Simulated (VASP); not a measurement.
Set up this calculation in VASP 6.6.1, as the native input.

```yaml
Task: single point
Functional: r2SCAN
Potentials_or_basis: VASP PAW PBE potentials, release 64 (B, N)
Cutoff: 660 eV
k_mesh: 9 × 9 × 4
Occupations: gaussian, width 0.2 eV
Spin: no spin polarisation
Dipole_correction: no
Further_INCAR_settings: ALGO = Normal; EDIFF = 1e-06; NBANDS = 16
```

Crystal: BN.

```xyz
4
Lattice="2.4913 0.0000 0.0000 -1.2457 2.1576 0.0000 0.0000 0.0000 4.0011" Properties=species:S:1:pos:R:3 pbc="T T T"
B     0.0000    0.0000    0.0000
B     0.0000    0.0000    2.0005
N     0.0000    1.4384    1.0003
N     1.2457    0.7192    3.0008
```

These files were run (other wordings do the same):

POSCAR

```
BN
1.0
    2.4913353474      0.0000000000      0.0000000000
   -1.2456676737      2.1575597002      0.0000000000
    0.0000000000      0.0000000000      4.0010591824
B N
2 2
Direct
    0.0000000000      0.0000000000      0.0000000000
    0.0000000000      0.0000000000      0.5000000000
    0.3333333333      0.6666666667      0.2500000000
    0.6666666667      0.3333333333      0.7500000000
```

INCAR.step1

```
SYSTEM = BN
PREC = Accurate
ENCUT = 660
ISMEAR = 0
SIGMA = 0.2
LREAL = .FALSE.
LASPH = .TRUE.
NELM = 120
NBANDS = 16
GGA = PE
ALGO = Normal
EDIFF = 1E-5
LWAVE = .TRUE.
LCHARG = .FALSE.
GGA_COMPAT = .FALSE.
```

INCAR.step2

```
SYSTEM = BN
PREC = Accurate
ENCUT = 660
EDIFF = 1E-6
ISMEAR = 0
SIGMA = 0.2
LREAL = .FALSE.
LASPH = .TRUE.
NELM = 120
ALGO = Normal
ISIF = 2
LWAVE = .FALSE.
LCHARG = .TRUE.
METAGGA = R2SCAN
LMIXTAU = .TRUE.
LELF = .TRUE.
LVHAR = .TRUE.
NBANDS = 16
ISTART = 1
GGA_COMPAT = .FALSE.
```

KPOINTS

```
regular mesh
0
G
  9 9 4
  0 0 0
```

Potentials or basis: VASP PAW PBE potentials, release 64 (B, N).

Run with:

```sh
$ cat potpaw_PBE.64/B/POTCAR potpaw_PBE.64/N/POTCAR > POTCAR
$ cp INCAR.step1 INCAR
$ mpirun -np 1 vasp_std > vasp.out
$ cp INCAR.step2 INCAR
$ mpirun -np 1 vasp_std > vasp.out
```

Results of the run:

* Pressure: 0.4 GPa
* Band gap on the k mesh: 1.85 eV (least direct gap 5.88 eV)

Caveat: the PAW data sets were made with another functional, which shifts forces and pressure a little.

Run time: 75 s on 1 thread of Intel Xeon 8481C (shared host), peak memory 0.16 GiB.
